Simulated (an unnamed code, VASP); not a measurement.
FeBrF in VASP and in the unnamed code

The input POSCAR:

```
FeBrF
1.0
    3.2785530654      0.0000000000      0.0000000000
   -1.6392765327      2.8393102423      0.0000000000
    0.0000000000      0.0000000000     29.2595166400
Fe F Br
1 1 1
Direct
    0.3333333333      0.6666666667      0.3088073770
    0.6666666667      0.3333333333      0.3513093658
    0.6666666667      0.3333333333      0.2626599502
```

The input INCAR.step1:

```
SYSTEM = FeBrF
PREC     = Accurate       ! precision mode
ENCUT    = 520            ! plane-wave cutoff, eV
ISMEAR   = 0              ! smearing method
SIGMA    = 0.01           ! smearing width, eV
LREAL    = .False.        ! projectors in reciprocal space
LASPH    = .True.         ! aspherical terms in the spheres
NELM     = 60             ! most SCF steps
LDIPOL   = .True.       
IDIPOL   = 3            
DIPOL    = 0.5 0.5 0.308
NBANDS   = 18             ! bands
GGA      = PE             ! functional
ALGO     = Normal         ! electronic algorithm
EDIFF    = 1E-4           ! SCF threshold, eV
LWAVE    = .True.         ! write WAVECAR
LCHARG   = .False.        ! write CHGCAR
```

The input INCAR.step2:

```
SYSTEM = FeBrF
PREC     = Accurate       ! precision mode
ENCUT    = 520            ! plane-wave cutoff, eV
EDIFF    = 1E-6           ! SCF threshold, eV
ISMEAR   = 0              ! smearing method
SIGMA    = 0.01           ! smearing width, eV
LREAL    = .False.        ! projectors in reciprocal space
LASPH    = .True.         ! aspherical terms in the spheres
NELM     = 60             ! most SCF steps
ALGO     = Normal         ! electronic algorithm
ISIF     = 2              ! what is computed and relaxed
LWAVE    = .False.        ! write WAVECAR
LCHARG   = .False.        ! write CHGCAR
LDIPOL   = .True.       
IDIPOL   = 3            
DIPOL    = 0.5 0.5 0.308
METAGGA  = R2SCAN         ! meta-GGA
LMIXTAU  = .True.       
NBANDS   = 18             ! bands
ISTART   = 1
```

KPOINTS

```
Automatic mesh
0
Gamma
  12 12 1
  0 0 0
```

Input for the unnamed code:

```yaml
crystal:
  lattice:
    - [3.2785530654, 0.0, 0.0]
    - [-1.6392765327, 2.8393102423, 0.0]
    - [0.0, 0.0, 29.25951664]
  atoms:
    - { symbol: Fe, position: [0.3333333333, 0.6666666667, 0.308807377] }
    - { symbol: F, position: [0.6666666667, 0.3333333333, 0.3513093658] }
    - { symbol: Br, position: [0.6666666667, 0.3333333333, 0.2626599502] }
  periodic: [true, true, false]
kpoints:
  mp_grid: { grid: [12, 12, 1] }
  band_path:
    path:
      - [0.0, 0.0, 0.0]
      - [0.5, 0.0, 0.0]
      - [0.3333333333, 0.3333333333, 0.0]
      - [0.0, 0.296875, 0.0]
      - [0.1666666667, 0.1666666667, 0.0]
    npoints: 1
hamiltonian:
  xc: r2scan
scf:
  occupations: { method: fixed }
  n_extra_bands: 4
output:
  forces: true
  stress: true
  eigenvalues: true
```

Alike in both runs: task single point; functional r2SCAN; k mesh 12 × 12 × 1; no spin polarisation.

|  | VASP | unnamed code |
| --- | --- | --- |
| version | VASP 6.6.1 | unnamed code |
| potentials or method | VASP PAW PBE potentials, release 64 (Fe, F, Br) | plane waves, PAW |
| plane-wave cutoff (eV) | 520 | 500 |
| occupations | gaussian, width 0.01 eV | fixed |
| valence electrons in the cell | 22 | 30 |

The unnamed code gave:

```
gap on the k mesh at the Fermi level (eV) : 0.84
rms of the force components (eV/Å)        : 0.000
```

Q: Estimate VASP's values.

A: gap on the k mesh at the Fermi level (eV): 0.82; rms of the force components (eV/Å): 0.023.

VASP's potentials were made for PBE, not for r2SCAN. Atom by atom the forces differ by 0.023 eV/Å (rms over components). VASP's potentials hold 22 valence electrons a cell and the unnamed code's 30, so a difference there can come from the potentials and not from the codes.

How long it took:

- unnamed code: 19 s of wall time on 2 threads of an Arm Neoverse V1, started by `dft run input.yaml --threads 2 --pin off --max-ram 2764MiB --backend cpu --events-out ev --progress --plain --runs-dir out`.

Each time is that of a single run on a shared host, so it is rough. A run may also have computed things that aren't shown. The unnamed code was a development build.
